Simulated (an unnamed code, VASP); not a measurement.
# Two plane-wave programs on Pd

```
Pd
1.0
     2.65391    0.00000    0.00000
    -1.32696    2.29836    0.00000
     0.00000    0.00000    4.47305
Pd
2
Direct
  0.33333 0.66667 0.25000
  0.66667 0.33333 0.75000
```

Alike in both runs: task single point; functional LDA; k mesh 15 × 15 × 8; occupations fermi-dirac, width 0.05 eV; collinear spin.

|  | VASP | unnamed code |
| --- | --- | --- |
| version | VASP 6.6.1 | unnamed code |
| potentials or method | VASP PAW LDA potentials, release 64 (Pd) | plane waves (420 eV) with PAW, scalar-relativistic |
| plane-wave cutoff (eV) | 520 | 420 |
| valence electrons in the cell | 20 | 36 |

```tsv
	VASP	unnamed code	unnamed code less VASP
pressure (GPa)	10.6	10.3	-0.31
traceless stress, the component that is largest in VASP (GPa)	-0.90	-0.81	+0.087
net moment per atom (μB)	0.00	0.00	0.000
```

The unnamed code warns that its potentials were made for another functional, while VASP's fit it. LDA's correlation is that of Perdew and Zunger in VASP and of Perdew and Wang (1992) in the unnamed code. VASP's potentials hold 20 valence electrons a cell and the unnamed code's 36, so a difference there can come from the potentials and not from the codes. The unnamed code's warnings: seeded moment not kept.
